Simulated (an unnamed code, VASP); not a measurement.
# One calculation of Ti2Co, two programs

The input POSCAR:

```
Ti2Co
1.0
    0.0000000000      3.4157623949      3.4157623949
    3.4157623949      0.0000000000      3.4157623949
    3.4157623949      3.4157623949      0.0000000000
Ti Co
4 2
Direct
    0.6250000000      0.6250000000      0.6250000000
    0.1250000000      0.6250000000      0.6250000000
    0.6250000000      0.6250000000      0.1250000000
    0.6250000000      0.1250000000      0.6250000000
    0.0000000000      0.0000000000      0.0000000000
    0.2500000000      0.2500000000      0.2500000000
```

Contents of INCAR.step1:

```
PREC = Accurate
ENCUT = 520
ISMEAR = 0
SIGMA = 0.1
LREAL = False
LASPH = True
NELM = 150
ISPIN = 2
MAGMOM = 0.41 0.41 0.41 0.41 1.94 1.94
LMAXMIX = 4
NBANDS = 46
GGA = PE
ALGO = Normal
EDIFF = 1E-4
LWAVE = True
LCHARG = False
```

File INCAR.step2:

```
PREC = Accurate
ENCUT = 520
EDIFF = 1E-6
ISMEAR = 0
SIGMA = 0.1
LREAL = False
LASPH = True
NELM = 150
ALGO = Normal
ISIF = 2
LWAVE = False
LCHARG = True
ISPIN = 2
MAGMOM = 0.41 0.41 0.41 0.41 1.94 1.94
LORBIT = 11
LMAXMIX = 4
METAGGA = R2SCAN
LMIXTAU = True
LELF = True
LVHAR = True
NBANDS = 46
ISTART = 1
```

File KPOINTS:

```
Automatic mesh
0
Gamma
  10 10 10
```

Input for the unnamed code:

```yaml
crystal:
  lattice:
    - [0.0, 3.4157623949, 3.4157623949]
    - [3.4157623949, 0.0, 3.4157623949]
    - [3.4157623949, 3.4157623949, 0.0]
  atoms:
    - { symbol: Ti, position: [0.625, 0.625, 0.625], spin: 0.41 }
    - { symbol: Ti, position: [0.125, 0.625, 0.625], spin: 0.41 }
    - { symbol: Ti, position: [0.625, 0.625, 0.125], spin: 0.41 }
    - { symbol: Ti, position: [0.625, 0.125, 0.625], spin: 0.41 }
    - { symbol: Co, position: [0.0, 0.0, 0.0], spin: 1.94 }
    - { symbol: Co, position: [0.25, 0.25, 0.25], spin: 1.94 }
basis:
  ecutwfc: 500
kpoints:
  mp_grid: { grid: [10, 10, 10] }
hamiltonian:
  xc: r2scan
scf:
  occupations: { method: gaussian, width: 0.1 }
output:
  forces: true
  stress: true
  eigenvalues: true
  populations: true
magnetization:
  spin_polarized: true
```

Alike in both runs: task single point; functional r2SCAN; k mesh 10 × 10 × 10; occupations gaussian, width 0.1 eV; collinear spin.

```csv
,VASP,unnamed code
version,VASP 6.6.1,unnamed code
potentials or method,"VASP PAW PBE potentials, release 64 (Ti_sv, Co)","scalar-relativistic, plane waves, PAW"
plane-wave cutoff (eV),520,500
valence electrons in the cell,66,82
```

The unnamed code gave:

- gap on the k mesh at the Fermi level (eV): none
- pressure (GPa): 16.7
- net moment per atom (μB): 0.70
- size of the moment on the site where the two differ most (μB): 0.32

Question: What did VASP give for the same quantities?

Answer: gap on the k mesh at the Fermi level (eV): none; pressure (GPa): 17.6; net moment per atom (μB): 0.70; size of the moment on the site where the two differ most (μB): 0.38.

VASP's potentials were made for PBE, not for r2SCAN. Site moments also hang on the region over which each program counts them. A gap of «none» marks a metal or a gap that the smearing closes. VASP's potentials hold 66 valence electrons a cell and the unnamed code's 82, so a difference there can come from the potentials and not from the codes. The unnamed code's warnings: stability check not made.

Cost of the runs:

|  | unnamed code | VASP |
| --- | --- | --- |
| wall time | 99 s | not given |
| run on | 2 threads | 1 core |
| processor | Intel Xeon at 2.5 GHz (Skylake/Cascade Lake) | virtual AMD Turin |
| launch command | `dft run input.yaml --threads 2 --pin off --max-ram 5120MiB --backend cpu --events-out ev --progress --plain --runs-dir out` | `mpirun -np 1 vasp_std > vasp.out` |

Each time is that of a single run on a host shared with other jobs, which can slow it. A run may also have computed things that aren't shown. The unnamed code was a development build. These times show the scale of the cost.
